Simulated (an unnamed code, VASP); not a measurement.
## Cd: VASP beside the unnamed code

```xyz
2
Lattice="2.8429 0.0000 0.0000 -1.4215 2.4620 0.0000 0.0000 0.0000 5.5622" Properties=species:S:1:pos:R:3 pbc="T T T"
Cd    0.0000    1.6414    1.3905
Cd    1.4215    0.8207    4.1716
```

Alike in both runs: task single point; functional LDA; k mesh 21 × 21 × 9; occupations fermi-dirac, width 0.1 eV; no spin polarisation.

```csv
,VASP,unnamed code
version,VASP 6.6.1,unnamed code
potentials or method,"VASP PAW LDA potentials, release 64 (Cd)","plane waves (420 eV) with PAW, scalar-relativistic"
plane-wave cutoff (eV),520,420
valence electrons in the cell,24,40
```

|  | VASP | unnamed code | unnamed code less VASP |
| --- | --- | --- | --- |
| pressure (GPa) | 4.3 | 3.4 | -0.87 |
| traceless stress, the component that is largest in VASP (GPa) | -2.80 | -2.35 | +0.451 |

The unnamed code warns that its potentials were made for another functional, while VASP's fit it. LDA's correlation is that of Perdew and Zunger in VASP and of Perdew and Wang (1992) in the unnamed code. VASP's potentials hold 24 valence electrons a cell and the unnamed code's 40, so a difference there can come from the potentials and not from the codes.
